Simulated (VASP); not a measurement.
Here is a VASP 6.6.1 calculation.

File INCAR:

```
PREC = Accurate ; ENCUT = 520
EDIFF = 1E-6 ; ISMEAR = 0
SIGMA = 0.05 ; LREAL = F
LASPH = T ; NELM = 100
ALGO = Normal ; ISIF = 2
LWAVE = F ; LCHARG = F
GGA = RP ; NBANDS = 33
```

Contents of KPOINTS:

```
regular mesh
0
Gamma
  10 10 10
```

The input POSCAR:

```
TiO2
1.0
   -1.8921000000      1.8921000000      4.7573000000
    1.8921000000     -1.8921000000      4.7573000000
    1.8921000000      1.8921000000     -4.7573000000
Ti O
2 4
Direct
    0.7500000000      0.2500000000      0.5000000000
    0.0000000000      0.0000000000      0.0000000000
    0.7919000000      0.7919000000      0.0000000000
    0.5419000000      0.0419000000      0.5000000000
    0.9581000000      0.4581000000      0.5000000000
    0.2081000000      0.2081000000      0.0000000000
```

Potentials or basis: VASP PAW PBE potentials, release 64 (Ti_sv, O).

The run is started by

```console
$ cat potpaw_PBE.64/Ti_sv/POTCAR potpaw_PBE.64/O/POTCAR > POTCAR
$ mpirun -np 1 vasp_std > vasp.out
```

Problem. Predict the largest force.

Solution. 0.191 eV/Å.

Problem. What does it give for the band gap on the k mesh?

Solution. 2.16 eV (least direct gap 2.48 eV).

Stress tensor (GPa, compression positive):
```
 9.95  0.00  0.00
 0.00  9.95  0.00
 0.00  0.00 11.41
```

Caveat: the cell stands under pressure; the PAW data sets were made with another functional, which shifts forces and pressure a little. A k mesh can miss the band edges.

The RPBE single point behind this (6 atoms in its input) took 7.5 min on one MPI rank of Intel Xeon Platinum 8259CL (Skylake/Cascade Lake). The host was shared with other jobs, which can slow a run.
